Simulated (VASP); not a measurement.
## Al5As: single point with PBE

Al5As:

```
Al As
1.0
     7.73734    0.00000    0.00000
     0.00000    7.73734    0.00000
     0.00000    0.00000    2.66026
Al As
5 1
Cartesian
  1.3120 3.8687 0.0000
  6.4253 3.8687 0.0000
  3.8687 1.3120 0.0000
  3.8687 6.4253 0.0000
  0.0000 0.0000 1.3301
  3.8687 3.8687 0.0000
```

* Program: VASP 6.6.1
* Task: single point
* Functional: PBE
* Potentials or basis: VASP PAW PBE potentials, release 64 (Al, As)
* Cutoff: 500 eV
* k mesh: 6 × 6 × 14
* Occupations: gaussian, width 0.1 eV
* Spin: no spin polarisation

```yaml
Pressure: 0.1 GPa
Largest_force: 0.007 eV/Å
Band_gap_on_the_k_mesh: zero (bands 10 and 11 overlap by 1.57 eV)
```

Forces on the atoms (eV/Å):
```
Al  -0.007  0.000  0.000
Al   0.007  0.000  0.000
Al   0.000 -0.007  0.000
Al   0.000  0.007  0.000
Al   0.000  0.000  0.000
As   0.000  0.000  0.000
```

Levels at points of the mesh, in eV from the Fermi level:
```csv
k point,band 7,band 8,band 9,band 10,band 11,band 12,band 13,band 14
"(0.00, 0.00, 0.00)",-1.90,-1.90,-1.23,-0.69,-0.69,0.11,0.12,2.31
"(0.50, 0.00, 0.00)",-4.11,-2.57,-0.69,-0.48,-0.01,0.14,0.86,1.16
"(0.50, 0.50, 0.00)",-4.19,-3.99,-1.75,-0.48,-0.48,-0.01,2.27,2.27
"(0.00, 0.00, 0.50)",-1.90,-1.82,-0.92,-0.86,-0.86,-0.14,2.76,2.76
"(0.50, 0.00, 0.50)",-1.78,-1.43,-0.84,-0.63,-0.41,0.33,1.48,1.98
"(0.50, 0.50, 0.50)",-1.46,-0.78,-0.78,-0.66,0.32,0.35,1.35,1.66
```

Run time: 2.2 min on 1 thread of Intel(R) Xeon(R) Processor (Emerald Rapids), with other jobs on the host, peak memory 0.37 GiB.
